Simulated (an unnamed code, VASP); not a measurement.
# Two plane-wave programs on TaSnO

```
CELL_PARAMETERS angstrom
-1.48055 1.48055 5.69336
1.48055 -1.48055 5.69336
1.48055 1.48055 -5.69336
ATOMIC_POSITIONS crystal
Ta 0.71776 0.71776 0.00000
Sn 0.00823 0.00823 0.00000
O 0.27401 0.27401 0.00000
```

Change from the starting cell: species swapped into the ZrTiCu type (I4mm, No. 107).

Alike in both runs: functional PBE; k mesh 8 × 8 × 8; occupations gaussian, width 0.2 eV; no spin polarisation.

The unnamed code relaxed the structure, and its values are those at the end. VASP's run is a single point on that final structure, the one shown.

```csv
,VASP,unnamed code
version,VASP 6.6.1,unnamed code
potentials or method,"VASP PAW PBE potentials, release 64 (Ta_pv, Sn_d, O)","scalar-relativistic, plane waves, PAW"
plane-wave cutoff (eV),520,420
valence electrons in the cell,31,33
```

VASP gave:

```
gap on the k mesh at the Fermi level (eV) : none
pressure (GPa)                            : -0.1
rms of the force components (eV/Å)        : 0.035
```

**Question.** What did the unnamed code give for the same quantities?

**Answer.** gap on the k mesh at the Fermi level (eV): none; pressure (GPa): -0.3; rms of the force components (eV/Å): 0.031.

A gap of «none» marks a metal or a gap that the smearing closes. VASP's potentials hold 31 valence electrons a cell and the unnamed code's 33, so a difference there can come from the potentials and not from the codes.

The k mesh is coarse, so the values compare programs but aren't converged. Neither program's run includes spin-orbit coupling.

Run times:

|  | unnamed code | VASP |
| --- | --- | --- |
| wall time | 71 s | not given |
| run on | 1 thread | 1 core |
| processor | Arm Neoverse V2 | Intel Xeon Platinum 8375C (Ice Lake) |
| launch command | `dft run input.yaml --threads 1 --pin off --max-ram 2560MiB --backend cpu --events-out ev --progress --plain --runs-dir out` | `mpirun -np 1 vasp_std > vasp.out` |

Each time is that of a single run on a shared host, so it is rough. The unnamed code's time covers its whole relaxation, of 10 steps. The unnamed code was a development build. These times show the scale of the cost.
